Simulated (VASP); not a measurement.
# CsH (P6_3/mmc) in VASP: single point with PBE

Aim: the single point of CsH with PBE.

Program: VASP 6.6.1. These are calculated values, not measurements. Logs are shortened: lines on timing, memory, paths and dates and some standing lists are left out, and cuts for length are marked.

**1. The cell of the first run**

It takes space group P6_3/mmc (No. 194, hexagonal). Conventional cell: a = 5.339 Å, b = 5.339 Å, c = 6.352 Å, α = 90.00°, β = 90.00°, γ = 120.00°. Cs (site symmetry -6m2) has 5 H at 3.08 to 3.18 Å within 4.1 Å. H (site symmetry -6m2) has 5 Cs at 3.08 to 3.18 Å within 4.1 Å.

**2. Single point, PBE**

Input file INCAR:

```
SYSTEM = CsH
ALGO = Normal ; EDIFF = 1E-6
ENCUT = 520 ; GGA = PE
ISIF = 2 ; ISMEAR = 0
LASPH = .TRUE. ; LCHARG = .TRUE.
LELF = .TRUE. ; LREAL = .FALSE.
LVHAR = .TRUE. ; LWAVE = .FALSE.
NBANDS = 18 ; NELM = 60
PREC = Accurate ; SIGMA = 0.01
```

Input file KPOINTS:

```
k-points
0
G
  6 6 4
  0 0 0
```

Input file POSCAR:

```
CsH
1.0
    5.3394202767     -0.0000000001      0.0000000000
   -2.6697101383      4.6240736011      0.0000000000
    0.0000000000      0.0000000000      6.3516047824
Cs H
2 2
Direct
    0.3333333333      0.6666666667     -0.0624994659
    0.6666666667      0.3333333333      0.4375005341
    0.3333333333      0.6666666667      0.4374994659
    0.6666666667      0.3333333333      0.9374994659
```

Potentials or basis: VASP PAW PBE potentials, release 64 (Cs_sv, H).

Started as:

```bash
cat potpaw_PBE.64/Cs_sv/POTCAR potpaw_PBE.64/H/POTCAR > POTCAR
mpirun -np 1 vasp_std > vasp.out
```

OUTCAR:

```text
SYSTEM = CsH
   EDIFF = 1E-6
   ENCUT = 520
   GGA = PE
   ISIF = 2
   ISMEAR = 0
   LASPH = .TRUE.
   LREAL = .FALSE.
   NELM = 60
   PREC = Accurate

 ion  position               nearest neighbor table
   1  0.333  0.667  0.938-
   2  0.667  0.333  0.438-
   3  0.333  0.667  0.437-
   4  0.667  0.333  0.937-

  LATTYP: Found a hexagonal cell.
 ALAT       =     5.3394202767
 C/A-ratio  =     1.1895682402

  Lattice vectors:

 A1 = (   5.3394202767,  -0.0000000001,   0.0000000000)
 A2 = (  -2.6697101383,   4.6240736011,   0.0000000000)
 A3 = (   0.0000000000,   0.0000000000,   6.3516047824)

Analysis of symmetry for initial positions (statically):
=====================================================================
 Subroutine PRICEL returns:
 Original cell was already a primitive cell.

 Routine SETGRP: Setting up the symmetry group for a
 hexagonal supercell.

 Subroutine GETGRP returns: Found 24 space group operations
 (whereof  6 operations were pure point group operations)
 out of a pool of 24 trial point group operations.

The static configuration has the point symmetry C_3v.
 The point group associated with its full space group is D_6h.

Analysis of symmetry for dynamics (positions and initial velocities):
=====================================================================
 Subroutine PRICEL returns:
 Original cell was already a primitive cell.

 Routine SETGRP: Setting up the symmetry group for a
 hexagonal supercell.

 Subroutine GETGRP returns: Found 24 space group operations
 (whereof  6 operations were pure point group operations)
 out of a pool of 24 trial point group operations.

The dynamic configuration has the point symmetry C_3v.
 The point group associated with its full space group is D_6h.

 Subroutine INISYM returns: Found 24 space group operations
 (whereof  6 operations are pure point group operations),
 and found     1 'primitive' translations

----------------------------------------------------------------------------------------

                                     Primitive cell

  volume of cell :     156.8203

  direct lattice vectors                    reciprocal lattice vectors
     5.339420277 -0.000000000  0.000000000     0.187286250  0.108129767  0.000000000
    -2.669710138  4.624073601  0.000000000     0.000000000  0.216259534  0.000000000
     0.000000000  0.000000000  6.351604782     0.000000000  0.000000000  0.157440526

  length of vectors
     5.339420277  5.339420277  6.351604782     0.216259534  0.216259534  0.157440526

  position of ions in fractional coordinates (direct lattice)
     0.333333333  0.666666667  0.937500534
     0.666666667  0.333333333  0.437500534
     0.333333333  0.666666667  0.437499466
     0.666666667  0.333333333  0.937499466

  ion indices of the primitive-cell ions
   primitive index   ion index
                 1           1
                 2           2
                 3           3
                 4           4

----------------------------------------------------------------------------------------

 KPOINTS: k-points

Automatic generation of k-mesh.
 Grid dimensions read from file:
 generate k-points for:    6    6    4

 Generating k-lattice:

  Cartesian coordinates                     Fractional coordinates (reciprocal lattice)
     0.031214375  0.018021628  0.000000000     0.166666667  0.000000000  0.000000000
     0.000000000  0.036043256  0.000000000     0.000000000  0.166666667  0.000000000
     0.000000000  0.000000000  0.039360132     0.000000000  0.000000000  0.250000000

  Length of vectors
     0.036043256  0.036043256  0.039360132

  Shift w.r.t. Gamma in fractional coordinates (k-lattice)
     0.000000000  0.000000000  0.000000000

 Subroutine IBZKPT returns following result:
 ===========================================

 Found     21 irreducible k-points:

 Following reciprocal coordinates:
            Coordinates               Weight
  0.000000  0.000000  0.000000      1.000000
  0.166667  0.000000  0.000000      6.000000
  0.333333 -0.000000  0.000000      6.000000
  0.500000 -0.000000  0.000000      3.000000
  0.166667  0.166667  0.000000      6.000000
  0.333333  0.166667  0.000000     12.000000
[... 13 lines left out ...]
  0.333333  0.166667  0.500000     12.000000
  0.333333  0.333333  0.500000      2.000000
   k-points           NKPTS =     21   k-points in BZ     NKDIM =     21   number of bands    NBANDS=     18
   number of dos      NEDOS =    301   number of ions     NIONS =      4
   total plane-waves  NPLWV =  76800
   dimension x,y,z NGX =    40 NGY =   40 NGZ =   48
   dimension x,y,z NGXF=    80 NGYF=   80 NGZF=   96
   ions per type =               2   2
   NGX,Y,Z   is equivalent  to a cutoff of  12.45, 12.45, 12.56 a.u.
   NGXF,Y,Z  is equivalent  to a cutoff of  24.91, 24.91, 25.13 a.u.
 SYSTEM =  CsH
   PREC   = accura    normal or accurate (medium, high low for compatibility)
   ISTART =      0    job   : 0-new  1-cont  2-samecut
   ICHARG =      2    charge: 1-file 2-atom 10-const
   ISPIN  =      1    spin polarized calculation?
   LNONCOLLINEAR =      F non collinear calculations
   LSORBIT =      F    spin-orbit coupling
   LASPH  =      T    aspherical Exc in radial PAW
   ENCUT  =  520.0 eV  38.22 Ry    6.18 a.u.   9.93  9.93 11.81*2*pi/ulx,y,z
   NELM   =     60;   NELMIN=  2; NELMDL= -5     # of ELM steps
   EDIFF  = 0.1E-05   stopping-criterion for ELM
   LREAL  =      F    real-space projection
[... 7 lines left out ...]
   TEBEG  =    0.0;   TEEND  =   0.0 temperature during run
   PSTRESS=    0.0 pullay stress
   NELECT =      20.0000    total number of electrons
   NUPDOWN=      -1.0000    fix difference up-down
   EMIN   =  10.00;   EMAX   =-10.00  energy-range for DOS
   EFERMI =   0.00;   METHOD = LEGACY
   ISMEAR =     0;   SIGMA  =   0.01  broadening in eV -4-tet -1-fermi 0-gaus
   EFERMI_NEDOS =   21; number of points for ismear=-14 and -15
   IALGO  =     38    algorithm
   IMIX   =      4    mixing-type and parameters
     AMIX     =   0.40;   BMIX     =  1.00
     AMIX_MAG =   1.60;   BMIX_MAG =  1.00
  volume/ion in A,a.u.               =      39.21       264.57
  Fermi-wavevector in a.u.,A,eV,Ry     =   0.824045  1.557219  9.239030  0.679050
  Thomas-Fermi vector in A             =   1.935661
   LORBIT       =      0    0 simple, 1 ext, 2 COOP (PROOUT), +10 PAW based schemes
   GGA     = PE    functional components
   LHFCALC =     F    Hartree Fock is set to
   AEXX    =    0.0000 exact exchange contribution
   IVDW    =     0    specifies the selected vdW correction
   LEPSILON=     F    determine dielectric tensor
   LRPA    =     F    only Hartree local field effects (RPA)
 non-spin polarized calculation
 Gauss-broadening in eV      SIGMA  =   0.01
  energy-cutoff  :      520.00
  volume of cell :      156.82
 maximum number of plane-waves:      4248
 NGX is ok and might be reduce to    40
   NGX = 19   NGY = 19   NGZ = 23

 number of electron      19.9999997 magnetization

 Free energy of the ion-electron system (eV)
  ---------------------------------------------------
  ext. energy  EPLUGINS =         0.00000000
  ---------------------------------------------------
  free energy    TOTEN  =        -9.01466546 eV

  energy without entropy =       -9.01466546  energy(sigma->0) =       -9.01466546

 E-fermi :  -0.5867     XC(G=0):  -6.3478

 val. band max:       -0.6490000089   @ k =   0.3333   0.3333   0.5000
 cond. band min:       2.3068614503   @ k =   0.3333  -0.0000   0.2500
 fundamental gap:      2.9558614592
 Fermi energy:        -0.5866862645

 k-point     1 :       0.0000    0.0000    0.0000
  band No.  band energies     occupation
      1     -21.8852      2.00000
      2     -21.7916      2.00000
      3      -8.9921      2.00000
      4      -8.7338      2.00000
      5      -8.7338      2.00000
      6      -8.5235      2.00000
[... 10 lines left out ...]
     17       4.6664      0.00000
     18       5.0781      0.00000

 k-point     2 :       0.1667    0.0000    0.0000
  band No.  band energies     occupation
      1     -21.8781      2.00000
      2     -21.7955      2.00000
      3      -8.9539      2.00000
      4      -8.7729      2.00000
      5      -8.7577      2.00000
      6      -8.5754      2.00000
[... 10 lines left out ...]
     17       4.9244      0.00000
     18       5.0926      0.00000

 k-point     3 :       0.3333   -0.0000    0.0000
  band No.  band energies     occupation
      1     -21.8607      2.00000
      2     -21.8066      2.00000
      3      -8.8556      2.00000
      4      -8.8536      2.00000
      5      -8.8000      2.00000
      6      -8.6692      2.00000
[... 10 lines left out ...]
     17       5.5360      0.00000
     18       6.0887      0.00000

 k-point     4 :       0.5000   -0.0000    0.0000
  band No.  band energies     occupation
      1     -21.8476      2.00000
      2     -21.8165      2.00000
      3      -8.8952      2.00000
      4      -8.8193      2.00000
      5      -8.7768      2.00000
      6      -8.7114      2.00000
[... 312 lines left out ...]
      4      -8.9473      2.00000
      5      -8.6636      2.00000
      6      -8.6636      2.00000
[... 10 lines left out ...]
     17       6.2499      0.00000
     18       6.2499      0.00000

 k-point    20 :       0.3333    0.1667    0.5000
  band No.  band energies     occupation
      1     -21.8317      2.00000
      2     -21.8317      2.00000
      3      -9.0218      2.00000
      4      -9.0218      2.00000
      5      -8.6945      2.00000
      6      -8.6945      2.00000
[... 10 lines left out ...]
     17       6.0565      0.00000
     18       6.0565      0.00000

 k-point    21 :       0.3333    0.3333    0.5000
  band No.  band energies     occupation
      1     -21.8308      2.00000
      2     -21.8308      2.00000
      3      -9.0309      2.00000
      4      -9.0309      2.00000
      5      -8.7283      2.00000
      6      -8.7283      2.00000
[... 10 lines left out ...]
     17       5.3701      0.00000
     18       5.3701      0.00000

------------------------ aborting loop because EDIFF is reached ----------------------------------------

  FORCE on cell =-STRESS in cart. coord.  units (eV):
  Direction    XX          YY          ZZ          XY          YZ          ZX
  --------------------------------------------------------------------------------------
  -------------------------------------------------------------------------------------
  Total        0.0451040      0.0451040      0.1748442     -0.0000000     -0.0000000      0.0000000
  in kB        0.4608116      0.4608116      1.7863205     -0.0000000     -0.0000000      0.0000000
  external PRESSURE =       0.9026479 kB  Pullay stress =       0.0000000 kB

 VOLUME and BASIS-vectors are now :
 -----------------------------------------------------------------------------
  energy-cutoff  :      520.00
  volume of cell :      156.82
      direct lattice vectors                 reciprocal lattice vectors
     5.339420277 -0.000000000  0.000000000     0.187286250  0.108129767  0.000000000
    -2.669710138  4.624073601  0.000000000     0.000000000  0.216259534  0.000000000
     0.000000000  0.000000000  6.351604782     0.000000000  0.000000000  0.157440526

 POSITION                                       TOTAL-FORCE (eV/Angst)
 -----------------------------------------------------------------------------------
     -0.00000      3.08272      5.95463        -0.000000     -0.000000      0.000000
      2.66971      1.54136      2.77883         0.000000      0.000000      0.000000
     -0.00000      3.08272      2.77882        -0.000000     -0.000000     -0.000000
      2.66971      1.54136      5.95463        -0.000000     -0.000000     -0.000000
 -----------------------------------------------------------------------------------
    total drift:                               -0.000000      0.000000      0.000587

  FREE ENERGIE OF THE ION-ELECTRON SYSTEM (eV)
  ---------------------------------------------------
  free  energy   TOTEN  =        -9.0146654561 eV

  energy  without entropy=       -9.0146654561  energy(sigma->0) =       -9.01466546
```

Run time: 82 s. Hardware: 1 thread of Intel Xeon 8259CL, shared host; peak memory 0.27 GiB.

Results:

* Free energy: -9.0147 eV
* Pressure: 0.1 GPa
* Band gap on the k mesh: 2.96 eV (least direct gap 3.08 eV)

Levels at points of the mesh, in eV from the valence-band top:
```tsv
k point	band 8	band 9	band 10	band 11	band 12	band 13
(0.00, 0.00, 0.00)	-7.71	-1.30	-0.78	4.19	4.48	4.48
(0.50, 0.00, 0.00)	-7.85	-0.57	-0.45	3.02	3.95	4.58
(0.00, 0.00, 0.50)	-7.98	-0.59	-0.59	4.23	4.23	4.27
(0.50, 0.00, 0.50)	-7.80	-0.08	-0.08	3.00	3.00	4.88
```

Caveat: spin-orbit coupling is left out, which moves the levels of the heavy elements. A k mesh can miss the band edges.
